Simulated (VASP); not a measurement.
Set up this calculation in VASP 6.6.1, as the native input.

| Item | Value |
| --- | --- |
| Task | single point |
| Functional | LDA |
| Potentials or basis | VASP PAW LDA potentials, release 64 (B, P) |
| Cutoff | 520 eV |
| k mesh | 10 × 10 × 10 |
| Occupations | gaussian, width 0.05 eV |
| Spin | no spin polarisation |
| Dipole correction | no |
| Further INCAR settings | ALGO = Normal; EDIFF = 1e-07; NBANDS = 11 |

The structure of BP lies in POSCAR:

```
BP
1.0
    0.0056725000      2.2690000000      2.2690000000
    2.2746725000      0.0000000000      2.2746725000
    2.2690000000      2.2690000000      0.0056725000
B P
1 1
Direct
    0.0000000000      0.0000000000      0.0000000000
    0.7500000000      0.7500000000      0.7500000000
```

This cell differs from its parent crystal: strain +0.0050 x Voigt [0, 0, 0, 0, 1, 0].

One way to write it, as run:

INCAR

```
SYSTEM = BP
ALGO = Normal
EDIFF = 1E-7
ENCUT = 520
ISIF = 2
ISMEAR = 0
LASPH = .TRUE.
LCHARG = .FALSE.
LREAL = .FALSE.
LWAVE = .FALSE.
NBANDS = 11
NELM = 60
PREC = Accurate
SIGMA = 0.05
```

KPOINTS

```
k-points
0
G
  10 10 10
  0 0 0
```

Potentials or basis: VASP PAW LDA potentials, release 64 (B, P).

Launch:

```console
$ cat potpaw_LDA.64/B/POTCAR potpaw_LDA.64/P/POTCAR > POTCAR
$ mpirun -np 1 vasp_std > vasp.out
```

Results of the run:

| Quantity | Value |
| --- | --- |
| Pressure | -5.3 GPa |
| Largest force | 0.033 eV/Å |
| Band gap on the k mesh | 1.18 eV, indirect (least direct gap 3.32 eV) |

Caveat: the cell differs from its parent crystal (strain +0.0050 x Voigt [0, 0, 0, 0, 1, 0]).

Wall time 10 s on 1 thread of Intel(R) Xeon(R) 6975P-C (Granite Rapids), on a shared host, peak memory 0.15 GiB.
